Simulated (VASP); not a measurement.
## InP: single point with PBE

Crystal: InP.

```
CELL_PARAMETERS angstrom
0.00000 2.97955 2.97955
2.97955 0.00000 2.97955
2.97955 2.97955 0.00000
ATOMIC_POSITIONS crystal
In 0.00000 0.00000 0.00000
P 0.25000 0.25000 0.25000
```

```json
{
  "Program": "VASP 6.6.1",
  "Task": "single point",
  "Functional": "PBE",
  "Potentials or basis": "VASP PAW PBE potentials, release 64 (In_d, P)",
  "Cutoff": "500 eV",
  "k mesh": "8 × 8 × 8",
  "Occupations": "gaussian, width 0.02 eV",
  "Spin": "no spin polarisation",
  "Dipole correction": "no",
  "Further INCAR settings": "ALGO = Normal; EDIFF = 1e-06; NBANDS = 16"
}
```

```yaml
Pressure: 0.0 GPa
Band_gap_on_the_k_mesh: 0.44 eV
```

Levels at points of the mesh, in eV from the valence-band top:
| k point | band 5 | band 6 | band 7 | band 8 | band 9 | band 10 | band 11 | band 12 | band 13 | band 14 |
| --- | --- | --- | --- | --- | --- | --- | --- | --- | --- | --- |
| (0.00, 0.00, 0.00) | -13.97 | -11.19 | 0.00 | 0.00 | 0.00 | 0.44 | 4.09 | 4.09 | 4.09 | 8.35 |
| (0.50, 0.00, 0.00) | -13.96 | -9.62 | -5.47 | -0.90 | -0.90 | 1.38 | 4.80 | 4.80 | 6.99 | 9.26 |
| (0.50, 0.50, 0.00) | -13.94 | -9.02 | -5.54 | -2.16 | -2.16 | 1.85 | 2.26 | 8.91 | 9.26 | 9.26 |

It took 13 s on 1 thread of Intel(R) Xeon(R) Processor (Emerald Rapids), with other jobs on the host, peak memory 0.18 GiB.

Caveat: semilocal functionals underestimate gaps, and a narrow one can read as zero; spin-orbit coupling is left out, which moves the levels of the heavy elements.
